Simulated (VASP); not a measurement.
# Hf4Si4HO16 (a cell with a defect) in VASP: a series of runs, part 2 of 2

VASP 6.6.1. Earlier steps stand in the parts before.

### 3 Single point, PBE

Input file INCAR:

```
SYSTEM = Hf4Si4HO16
PREC = Accurate
ENCUT = 520
EDIFF = 1E-6
ISMEAR = -1
SIGMA = 0.01
LREAL = .FALSE.
LASPH = .TRUE.
NELM = 120
ALGO = Normal
ISIF = 2
LWAVE = .FALSE.
LCHARG = .FALSE.
GGA = PE
NBANDS = 94
NELECT = 152.0
GGA_COMPAT = .FALSE.
```

Input file KPOINTS:

```
Automatic mesh
0
Gamma
  1 1 1
  0.25 0.25 0.25
```

Input file POSCAR:

```
Hf4Si4HO16
1.0
    6.6465279200      0.0000000000      0.0000000000
    0.0000000000      6.6465279200      0.0000000000
    0.0000000000      0.0000000000      6.0147349600
Hf Si O H
4 4 16 1
Direct
   -0.0037312715     -0.0008250924     -0.0086351270
    0.4945186479      0.5138308364      0.4957066304
   -0.0013032368      0.5060341340      0.2427046262
    0.5018015481     -0.0035135638      0.7514410909
   -0.0027752836      0.4987900510      0.7443829246
    0.4996697584     -0.0085583030      0.2365128321
   -0.0007417407     -0.0030095413      0.4971204916
    0.4971716120      0.4966532962     -0.0067712044
    0.0099308994      0.8199097432      0.3093072284
    0.5050656584      0.3149712188      0.8063086790
    0.1803344565      0.4888359816      0.5599703100
    0.6801217199     -0.0210419638      0.0560395433
    0.3105472549      0.0179747985      0.0706338688
    0.8116112751      0.5136012428      0.5641926074
   -0.0489756462      0.1854563789      0.3239881745
    0.4829944354      0.6840872490      0.8145871817
    0.3159585012      0.4859683189      0.1794160519
    0.8172155546     -0.0169747275      0.6805280743
    0.0114079112      0.6842037007      0.9247376712
    0.5636004309      0.1873824973      0.4047749429
   -0.0098931353      0.3151252842      0.9280623398
    0.4861930979      0.8232883493      0.4303501347
    0.1894647875      0.0163003904      0.6677941799
    0.6816723039      0.5141100799      0.1736648426
    0.7203509949      0.1997020122      0.3774503806
```

Potentials or basis: VASP PAW PBE potentials, release 64 (Hf_pv, Si, O, H).

Launch:

```bash
cat potpaw_PBE.64/Hf_pv/POTCAR potpaw_PBE.64/Si/POTCAR potpaw_PBE.64/O/POTCAR potpaw_PBE.64/H/POTCAR > POTCAR
mpirun -np 1 vasp_std > vasp.out
```

OUTCAR:

```text
SYSTEM = Hf4Si4HO16
   PREC = Accurate
   ENCUT = 520
   EDIFF = 1E-6
   ISMEAR = -1
   LREAL = .FALSE.
   LASPH = .TRUE.
   NELM = 120
   ISIF = 2
   GGA = PE
   NELECT = 152.0

 ion  position               nearest neighbor table
   1  0.996  0.999  0.991-  19 2.13  21 2.13  12 2.14  13 2.15  18 2.22   9 2.25  23 2.33  15 2.37
                             7 2.97   7 3.04   4 3.59   3 3.61   4 3.66   3 3.69
   2  0.495  0.514  0.496-  22 2.09  11 2.13  14 2.15  16 2.23  17 2.25  20 2.28  10 2.29  24 2.30
                             8 2.99   8 3.02   4 3.56   3 3.63   3 3.68   4 3.77
   3  0.999  0.506  0.243-   9 2.13  17 2.15  24 2.15  15 2.21  19 2.25  11 2.26  21 2.28  14 2.30
                             5 3.00   5 3.02   1 3.61   2 3.63   2 3.68   1 3.69
   4  0.502  0.996  0.751-  16 2.11  23 2.14  18 2.14  10 2.14  12 2.19  22 2.25  13 2.31  20 2.48
                             6 2.92   6 3.10   2 3.56   1 3.59   1 3.66   2 3.77
   5  0.997  0.499  0.744-  19 1.64  14 1.65  21 1.65  11 1.65   3 3.00   3 3.02
   6  0.500  0.991  0.237-  13 1.61  22 1.62  12 1.62  20 1.70   4 2.92   4 3.10
   7  0.999  0.997  0.497-   9 1.63  23 1.63  18 1.64  15 1.66   1 2.97   1 3.04
   8  0.497  0.497  0.993-  24 1.64  17 1.65  16 1.65  10 1.65   2 2.99   2 3.02
   9  0.010  0.820  0.309-   7 1.63   3 2.13   1 2.25
  10  0.505  0.315  0.806-   8 1.65   4 2.14   2 2.29
[... 593 lines left out ...]
     87      10.0680      0.00000
     88      10.1518      0.00000
 [bands above 88 left out]

------------------------ aborting loop because EDIFF is reached ----------------------------------------

  FORCE on cell =-STRESS in cart. coord.  units (eV):
  Direction    XX          YY          ZZ          XY          YZ          ZX
  --------------------------------------------------------------------------------------
  -------------------------------------------------------------------------------------
  Total      -14.2626657     -9.3062521     -9.4953587     -0.2362174     -0.3486862     -0.0446074
  in kB      -86.0013212    -56.1150347    -57.2553132     -1.4243486     -2.1025156     -0.2689745
  external PRESSURE =     -66.4572230 kB  Pullay stress =       0.0000000 kB

 VOLUME and BASIS-vectors are now :
 -----------------------------------------------------------------------------
  energy-cutoff  :      520.00
  volume of cell :      265.71
      direct lattice vectors                 reciprocal lattice vectors
     6.646527920  0.000000000  0.000000000     0.150454495  0.000000000  0.000000000
     0.000000000  6.646527920  0.000000000     0.000000000  0.150454495  0.000000000
     0.000000000  0.000000000  6.014734960     0.000000000  0.000000000  0.166258365

 POSITION                                       TOTAL-FORCE (eV/Angst)
 -----------------------------------------------------------------------------------
      6.62173      6.64104      5.96280         0.041456     -0.069722      0.027835
      3.28683      3.41519      2.98154         0.066558      0.031955      0.014812
      6.63787      3.36337      1.45980        -0.067872      0.050212     -0.013677
      3.33524      6.62317      4.51972        -0.049052      0.011104      0.048373
      6.62808      3.31522      4.47727        -0.015436      0.038230      0.007663
      3.32107      6.58964      1.42256        -0.042724     -0.034214     -0.013950
[... 17 lines left out ...]
      4.53075      3.41705      1.04455         0.123401      0.003381      0.120065
      4.78783      1.32732      2.27026        -0.246501      0.062536      0.083776
 -----------------------------------------------------------------------------------
    total drift:                                0.001739     -0.000153     -0.000885

  FREE ENERGIE OF THE ION-ELECTRON SYSTEM (eV)
  ---------------------------------------------------
  free  energy   TOTEN  =      -225.4513249602 eV

  energy  without entropy=     -225.4513249602  energy(sigma->0) =     -225.45132496
```

OSZICAR:

```text
N       E                     dE             d eps       ncg     rms          rms(c)
DAV:   1     0.989478194558E+03    0.98948E+03   -0.84607E+04   752   0.158E+03
DAV:   2    -0.186940357872E+03   -0.11764E+04   -0.11454E+04   912   0.392E+02
DAV:   3    -0.257129733927E+03   -0.70189E+02   -0.69869E+02   864   0.935E+01
DAV:   4    -0.258309614036E+03   -0.11799E+01   -0.11764E+01   944   0.128E+01
DAV:   5    -0.258330660951E+03   -0.21047E-01   -0.21025E-01   896   0.160E+00    0.938E+01
DAV:   6    -0.225448631489E+03    0.32882E+02   -0.14801E+02   912   0.388E+01    0.772E+01
DAV:   7    -0.225501856557E+03   -0.53225E-01   -0.95875E+00   920   0.995E+00    0.530E+01
DAV:   8    -0.225584242387E+03   -0.82386E-01   -0.17844E+00   896   0.531E+00    0.147E+01
DAV:   9    -0.225449968490E+03    0.13427E+00   -0.77619E-01   840   0.332E+00    0.317E+00
DAV:  10    -0.225452489282E+03   -0.25208E-02   -0.74840E-02   896   0.102E+00    0.424E-01
DAV:  11    -0.225450841523E+03    0.16478E-02   -0.92004E-03   936   0.471E-01    0.600E-01
DAV:  12    -0.225451253212E+03   -0.41169E-03   -0.41142E-03   872   0.221E-01    0.886E-02
DAV:  13    -0.225451266094E+03   -0.12883E-04   -0.33835E-04   944   0.832E-02    0.501E-02
DAV:  14    -0.225451315990E+03   -0.49896E-04   -0.13306E-04   888   0.403E-02    0.369E-02
DAV:  15    -0.225451323587E+03   -0.75970E-05   -0.31938E-05   880   0.249E-02    0.137E-02
DAV:  16    -0.225451324981E+03   -0.13942E-05   -0.66738E-06   808   0.887E-03    0.113E-02
DAV:  17    -0.225451324960E+03    0.20987E-07   -0.42364E-07   488   0.261E-03
   1 F= -.22545132E+03 E0= -.22545132E+03  d E =-.696391E-12
```

It took 2.4 min on 1 thread of Intel Xeon 8481C, shared host; peak memory 0.38 GiB.

What came out:

- Free energy: -225.4513 eV
- Largest force: 0.325 eV/Å

Forces in eV/Å, atoms in the order of the input:
```
Hf   0.041 -0.070  0.028
Hf   0.067  0.032  0.015
Hf  -0.068  0.050 -0.014
Hf  -0.049  0.011  0.048
Si  -0.015  0.038  0.008
Si  -0.043 -0.034 -0.014
Si   0.050  0.014 -0.036
Si   0.029 -0.024 -0.011
O   -0.021 -0.169 -0.107
O   -0.020 -0.131 -0.119
O    0.132  0.019 -0.142
O    0.161  0.001 -0.166
O   -0.112 -0.032 -0.128
O   -0.149 -0.049 -0.123
O    0.216  0.112 -0.216
O    0.004  0.117 -0.144
O   -0.104  0.028  0.151
O   -0.097  0.060  0.116
O   -0.002  0.131  0.129
O   -0.061  0.057  0.074
O    0.006 -0.110  0.124
O    0.018 -0.105  0.192
O    0.142 -0.012  0.132
O    0.123  0.003  0.120
H   -0.247  0.063  0.084
```

Caveat: the cell carries a net charge on a neutralising background, which shifts energy and pressure; the cell is charged against a uniform background, so pressure and absolute levels hang on convention.
